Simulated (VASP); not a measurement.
# Hf (Fm-3m) in VASP: a series of runs

Runs on Hf. Level: LDA. Tasks: single point.

Everything below comes from runs of VASP 6.6.1. Logs are shortened: lines on timing, memory, paths and dates and some standing lists are left out, and cuts for length are marked.

## Step 1: The cell of the first run

The structure is cubic, space group Fm-3m (No. 225). The conventional cell has a = 4.355 Å, b = 4.355 Å, c = 4.355 Å, α = 90.00°, β = 90.00°, γ = 90.00°. Within 4.1 Å of Hf (site symmetry m-3m) lie 12 Hf at 3.08 Å.

This isn't the form of Hf at room conditions, which is hcp.

## Step 2: Single point, LDA

INCAR

```
SYSTEM = Hf
ALGO     = Normal         ! electronic algorithm
EDIFF    = 1E-6           ! SCF threshold, eV
ENCUT    = 500            ! plane-wave cutoff, eV
GGA_COMPAT= .False.      
ISIF     = 2              ! what is computed and relaxed
ISMEAR   = 0              ! smearing method
LASPH    = .True.         ! aspherical terms in the spheres
LCHARG   = .False.        ! write CHGCAR
LREAL    = .False.        ! projectors in reciprocal space
LWAVE    = .False.        ! write WAVECAR
NBANDS   = 11             ! bands
NELM     = 120            ! most SCF steps
PREC     = Accurate       ! precision mode
SIGMA    = 0.1            ! smearing width, eV
```

KPOINTS

```
k-points
0
Gamma
  12 12 12
  0 0 0
```

POSCAR

```
Hf
1.0
    0.0000000000      2.1774274017      2.1774274017
    2.1774274017      0.0000000000      2.1774274017
    2.1774274017      2.1774274017      0.0000000000
Hf
1
Direct
    0.0000000000      0.0000000000      0.0000000000
```

Potentials or basis: VASP PAW LDA potentials, release 64 (Hf_pv).

On the command line:

```sh
$ cat potpaw_LDA.64/Hf_pv/POTCAR > POTCAR
$ mpirun -np 1 vasp_std > vasp.out
```

OUTCAR:

```text
SYSTEM = Hf
   EDIFF = 1E-6
   ENCUT = 500
   ISIF = 2
   ISMEAR = 0
   LASPH = .True.
   LREAL = .False.
   NELM = 120
   PREC = Accurate

 ion  position               nearest neighbor table
   1  0.000  0.000  0.000-

  LATTYP: Found a face centered cubic cell.
 ALAT       =     4.3548548034

  Lattice vectors:

 A1 = (   0.0000000000,   2.1774274017,   2.1774274017)
 A2 = (   2.1774274017,   0.0000000000,   2.1774274017)
 A3 = (   2.1774274017,   2.1774274017,   0.0000000000)

Analysis of symmetry for initial positions (statically):
=====================================================================
 Subroutine PRICEL returns:
 Original cell was already a primitive cell.

 Routine SETGRP: Setting up the symmetry group for a
 face centered cubic supercell.

 Subroutine GETGRP returns: Found 48 space group operations
 (whereof 48 operations were pure point group operations)
 out of a pool of 48 trial point group operations.

The static configuration has the point symmetry O_h .

Analysis of symmetry for dynamics (positions and initial velocities):
=====================================================================
 Subroutine PRICEL returns:
 Original cell was already a primitive cell.

 Routine SETGRP: Setting up the symmetry group for a
 face centered cubic supercell.

 Subroutine GETGRP returns: Found 48 space group operations
 (whereof 48 operations were pure point group operations)
 out of a pool of 48 trial point group operations.

The dynamic configuration has the point symmetry O_h .

 Subroutine INISYM returns: Found 48 space group operations
 (whereof 48 operations are pure point group operations),
 and found     1 'primitive' translations

----------------------------------------------------------------------------------------

                                     Primitive cell

  volume of cell :      20.6472

  direct lattice vectors                    reciprocal lattice vectors
     0.000000000  2.177427402  2.177427402    -0.229628781  0.229628781  0.229628781
     2.177427402  0.000000000  2.177427402     0.229628781 -0.229628781  0.229628781
     2.177427402  2.177427402  0.000000000     0.229628781  0.229628781 -0.229628781

  length of vectors
     3.079347363  3.079347363  3.079347363     0.397728716  0.397728716  0.397728716

  position of ions in fractional coordinates (direct lattice)
     0.000000000  0.000000000  0.000000000

  ion indices of the primitive-cell ions
   primitive index   ion index
                 1           1

----------------------------------------------------------------------------------------

 KPOINTS: k-points

Automatic generation of k-mesh.
 Grid dimensions read from file:
 generate k-points for:   12   12   12

 Generating k-lattice:

  Cartesian coordinates                     Fractional coordinates (reciprocal lattice)
    -0.019135732  0.019135732  0.019135732     0.083333333  0.000000000  0.000000000
     0.019135732 -0.019135732  0.019135732     0.000000000  0.083333333  0.000000000
     0.019135732  0.019135732 -0.019135732     0.000000000  0.000000000  0.083333333

  Length of vectors
     0.033144060  0.033144060  0.033144060

  Shift w.r.t. Gamma in fractional coordinates (k-lattice)
     0.000000000  0.000000000  0.000000000

 Subroutine IBZKPT returns following result:
 ===========================================

 Found     72 irreducible k-points:

 Following reciprocal coordinates:
            Coordinates               Weight
  0.000000  0.000000  0.000000      1.000000
  0.083333  0.000000  0.000000      8.000000
  0.166667  0.000000  0.000000      8.000000
  0.250000  0.000000  0.000000      8.000000
  0.333333  0.000000  0.000000      8.000000
  0.416667  0.000000  0.000000      8.000000
[... 16 lines left out ...]
  0.500000  0.166667  0.000000     24.000000
 -0.416667  0.166667  0.000000     24.000000
 [... further k-points ...]
   k-points           NKPTS =     72   k-points in BZ     NKDIM =     72   number of bands    NBANDS=     11
   number of dos      NEDOS =    301   number of ions     NIONS =      1
   total plane-waves  NPLWV =  13824
   dimension x,y,z NGX =    24 NGY =   24 NGZ =   24
   dimension x,y,z NGXF=    48 NGYF=   48 NGZF=   48
   ions per type =               1
   NGX,Y,Z   is equivalent  to a cutoff of  12.96, 12.96, 12.96 a.u.
   NGXF,Y,Z  is equivalent  to a cutoff of  25.91, 25.91, 25.91 a.u.
 SYSTEM =  Hf
   PREC   = accura    normal or accurate (medium, high low for compatibility)
   ISTART =      0    job   : 0-new  1-cont  2-samecut
   ICHARG =      2    charge: 1-file 2-atom 10-const
   ISPIN  =      1    spin polarized calculation?
   LNONCOLLINEAR =      F non collinear calculations
   LSORBIT =      F    spin-orbit coupling
   LASPH  =      T    aspherical Exc in radial PAW
   ENCUT  =  500.0 eV  36.75 Ry    6.06 a.u.   5.61  5.61  5.61*2*pi/ulx,y,z
   NELM   =    120;   NELMIN=  2; NELMDL= -5     # of ELM steps
   EDIFF  = 0.1E-05   stopping-criterion for ELM
   LREAL  =      F    real-space projection
   EDIFFG = 0.1E-04   stopping-criterion for IOM
   NSW    =      0    number of steps for IOM
   IBRION =     -1    ionic relax: 0-MD 1-quasi-New 2-CG
   NFREE  =      0    steps in history (QN), initial steepest desc. (CG)
   ISIF   =      2    stress and relaxation
   ISYM   =      2    0-nonsym 1-usesym 2-fastsym
   POTIM  = 0.5000    time-step for ionic-motion
   TEBEG  =    0.0;   TEEND  =   0.0 temperature during run
   PSTRESS=    0.0 pullay stress
   NELECT =      10.0000    total number of electrons
   NUPDOWN=      -1.0000    fix difference up-down
   EMIN   =  10.00;   EMAX   =-10.00  energy-range for DOS
   EFERMI =   0.00;   METHOD = LEGACY
   ISMEAR =     0;   SIGMA  =   0.10  broadening in eV -4-tet -1-fermi 0-gaus
   EFERMI_NEDOS =   21; number of points for ismear=-14 and -15
   IALGO  =     38    algorithm
   IMIX   =      4    mixing-type and parameters
     AMIX     =   0.40;   BMIX     =  1.00
     AMIX_MAG =   1.60;   BMIX_MAG =  1.00
  volume/ion in A,a.u.               =      20.65       139.33
  Fermi-wavevector in a.u.,A,eV,Ry     =   1.285645  2.429517 22.488848  1.652884
  Thomas-Fermi vector in A             =   2.417767
   LORBIT       =      0    0 simple, 1 ext, 2 COOP (PROOUT), +10 PAW based schemes
   GGA     = CA    functional components
   LHFCALC =     F    Hartree Fock is set to
   AEXX    =    0.0000 exact exchange contribution
   IVDW    =     0    specifies the selected vdW correction
   LEPSILON=     F    determine dielectric tensor
   LRPA    =     F    only Hartree local field effects (RPA)
 non-spin polarized calculation
 Gauss-broadening in eV      SIGMA  =   0.10
  energy-cutoff  :      500.00
  volume of cell :       20.65
 maximum number of plane-waves:       544
   NGX = 11   NGY = 11   NGZ = 11

 number of electron      10.0000001 magnetization

 Free energy of the ion-electron system (eV)
  ---------------------------------------------------
  ext. energy  EPLUGINS =         0.00000000
  ---------------------------------------------------
  free energy    TOTEN  =       -10.63836032 eV

  energy without entropy =      -10.63245135  energy(sigma->0) =      -10.63540584

 E-fermi :   5.2199     XC(G=0): -11.8410

 val. band max:        5.1922517301   @ k =   0.2500   0.1667   0.0833
 cond. band min:       5.2201394491   @ k =   0.1667   0.1667   0.0000
 fundamental gap:      0.0278877190
 Fermi energy:         5.2199183472

 k-point     1 :       0.0000    0.0000    0.0000
  band No.  band energies     occupation
      1     -24.3722      2.00000
      2     -24.3722      2.00000
      3     -24.3722      2.00000
      4      -2.2136      2.00000
      5       6.5518      0.00000
      6       6.5518      0.00000
      7       6.5518      0.00000
      8       9.6054      0.00000
      9       9.6054      0.00000
     10      16.8790      0.00000
     11      17.5814      0.00000

 k-point     2 :       0.0833    0.0000    0.0000
  band No.  band energies     occupation
      1     -24.4508      2.00000
      2     -24.3819      2.00000
      3     -24.3819      2.00000
      4      -1.9458      2.00000
      5       6.2931      0.00000
      6       6.6775      0.00000
      7       6.6775      0.00000
      8       9.4663      0.00000
      9       9.4663      0.00000
     10      17.4599      0.00000
     11      17.5809      0.00000

 k-point     3 :       0.1667    0.0000    0.0000
  band No.  band energies     occupation
      1     -24.6606      2.00000
      2     -24.4082      2.00000
      3     -24.4082      2.00000
      4      -1.2035      2.00000
      5       5.7320      0.00000
      6       6.9264      0.00000
      7       6.9264      0.00000
      8       9.2837      0.00000
      9       9.2837      0.00000
     10      17.5778      0.00000
     11      18.1952      0.00000

 k-point     4 :       0.2500    0.0000    0.0000
  band No.  band energies     occupation
      1     -24.9363      2.00000
      2     -24.4439      2.00000
      3     -24.4439      2.00000
      4      -0.1867      2.00000
      5       5.2739      0.44541
      6       6.9346      0.00000
      7       6.9346      0.00000
      8       9.5969      0.00000
      9       9.5969      0.00000
     10      17.0379      0.00000
     11      17.5881      0.00000

 k-point     5 :       0.3333    0.0000    0.0000
  band No.  band energies     occupation
      1     -25.2008      2.00000
      2     -24.4792      2.00000
      3     -24.4792      2.00000
      4       0.7325      2.00000
      5       5.2914      0.31204
      6       6.6598      0.00000
      7       6.6598      0.00000
      8      10.4994      0.00000
      9      10.4994      0.00000
     10      16.0770      0.00000
     11      17.5818      0.00000
[... 211 lines left out ...]
 k-point    21 :       0.3333    0.1667    0.0000
  band No.  band energies     occupation
      1     -25.0482      2.00000
      2     -24.5603      2.00000
      3     -24.5550      2.00000
      4       0.9103      2.00000
      5       4.4627      2.00000
      6       6.1538      0.00000
      7       7.7439      0.00000
      8       9.4305      0.00000
      9      11.0790      0.00000
     10      17.5683      0.00000
     11      18.3280      0.00000

 k-point    22 :       0.4167    0.1667    0.0000
  band No.  band energies     occupation
      1     -25.2364      2.00000
      2     -24.6223      2.00000
      3     -24.5770      2.00000
      4       1.7371      2.00000
      5       4.5430      2.00000
      6       5.7317      0.00000
      7       7.4785      0.00000
      8      10.8885      0.00000
      9      11.8739      0.00000
     10      16.6078      0.00000
     11      17.5995      0.00000

 k-point    23 :       0.5000    0.1667    0.0000
  band No.  band energies     occupation
      1     -25.3468      2.00000
      2     -24.6801      2.00000
      3     -24.5766      2.00000
      4       2.1426      2.00000
      5       4.6942      2.00000
      6       5.9039      0.00000
      7       7.2127      0.00000
      8      12.0864      0.00000
      9      12.3169      0.00000
     10      15.0273      0.00000
     11      17.5918      0.00000

 k-point    24 :      -0.4167    0.1667    0.0000
  band No.  band energies     occupation
      1     -25.3559      2.00000
      2     -24.7161      2.00000
      3     -24.5541      2.00000
      4       2.2402      2.00000
      5       4.8057      2.00000
      6       5.9807      0.00000
      7       7.0914      0.00000
      8      11.3451      0.00000
      9      12.9322      0.00000
     10      15.0677      0.00000
     11      17.5918      0.00000

 [... further k-points ...]

------------------------ aborting loop because EDIFF is reached ----------------------------------------

  FORCE on cell =-STRESS in cart. coord.  units (eV):
  Direction    XX          YY          ZZ          XY          YZ          ZX
  --------------------------------------------------------------------------------------
  -------------------------------------------------------------------------------------
  Total       -0.0034774     -0.0034774     -0.0034774      0.0000000     -0.0000000      0.0000000
  in kB       -0.2698401     -0.2698401     -0.2698401      0.0000000     -0.0000000      0.0000000
  external PRESSURE =      -0.2698401 kB  Pullay stress =       0.0000000 kB

 VOLUME and BASIS-vectors are now :
 -----------------------------------------------------------------------------
  energy-cutoff  :      500.00
  volume of cell :       20.65
      direct lattice vectors                 reciprocal lattice vectors
     0.000000000  2.177427402  2.177427402    -0.229628781  0.229628781  0.229628781
     2.177427402  0.000000000  2.177427402     0.229628781 -0.229628781  0.229628781
     2.177427402  2.177427402  0.000000000     0.229628781  0.229628781 -0.229628781

 POSITION                                       TOTAL-FORCE (eV/Angst)
 -----------------------------------------------------------------------------------
      0.00000      0.00000      0.00000        -0.000000     -0.000000     -0.000000
 -----------------------------------------------------------------------------------
    total drift:                                0.000000      0.000000     -0.000000

  FREE ENERGIE OF THE ION-ELECTRON SYSTEM (eV)
  ---------------------------------------------------
  free  energy   TOTEN  =       -10.6383603224 eV

  energy  without entropy=      -10.6324513502  energy(sigma->0) =      -10.63540584
```

Wall time 15 s (1 thread of Intel Xeon 8259CL, shared host); peak memory 0.14 GiB.

What came out:

* Free energy: -10.6384 eV
* Pressure: 0.0 GPa
* Band gap on the k mesh: zero (bands 5 and 6 overlap by 1.75 eV)

Levels at points of the mesh, in eV from the Fermi level:
```tsv
k point	band 2	band 3	band 4	band 5	band 6	band 7	band 8	band 9
(0.00, 0.00, 0.00)	-29.59	-29.59	-7.43	1.33	1.33	1.33	4.39	4.39
(0.50, 0.00, 0.00)	-29.73	-29.73	-3.90	1.01	1.07	1.07	6.77	6.77
(0.50, 0.50, 0.00)	-29.98	-29.98	-3.63	-2.49	3.10	6.77	7.48	7.48
```

Caveat: spin-orbit coupling is left out, which moves the levels of the heavy elements.

## Step 3: Single point, LDA

This run uses another cell than the first one, of 20.80 Å³/atom.

INCAR

```
ALGO = Normal ; EDIFF = 1E-6
ENCUT = 500 ; GGA = CA
GGA_COMPAT = False ; ISIF = 2
ISMEAR = -1 ; LASPH = True
LCHARG = True ; LELF = True
LREAL = False ; LVHAR = True
LWAVE = False ; NBANDS = 11
NELM = 120 ; PREC = Accurate
SIGMA = 0.15
```

KPOINTS

```
k-points
0
Gamma
  12 12 12
```

POSCAR

```
Hf
1.0
    0.0000000000      2.1827678342      2.1827678342
    2.1827678342      0.0000000000      2.1827678342
    2.1827678342      2.1827678342      0.0000000000
Hf
1
Direct
    0.0000000000      0.0000000000      0.0000000000
```

Potentials or basis: VASP PAW LDA potentials, release 64 (Hf_pv).

On the command line:

```sh
$ cat potpaw_LDA.64/Hf_pv/POTCAR > POTCAR
$ mpirun -np 1 vasp_std > vasp.out
```

Run time: 15 s. Hardware: 1 thread of Intel Xeon 8259CL, shared host; peak memory 0.14 GiB.

The run converged. Its results:

| Property | Result |
| --- | --- |
| Free energy | -10.6828 eV |
| Pressure | 0.0 GPa |
| Band gap on the k mesh | zero (bands 5 and 6 overlap by 1.75 eV) |

Levels at points of the mesh, in eV from the Fermi level:
```
           k point  band 3  band 4  band 5  band 6  band 7  band 8
(0.00, 0.00, 0.00)  -29.60   -7.40    1.35    1.35    1.35    4.37
(0.50, 0.00, 0.00)  -29.74   -3.86    0.99    1.09    1.09    6.73
(0.50, 0.50, 0.00)  -29.98   -3.59   -2.44    3.07    6.73    7.44
```

Caveat: spin-orbit coupling is left out, which moves the levels of the heavy elements.

The gap in the log of VASP goes by the Fermi energy; the results here count the filled bands.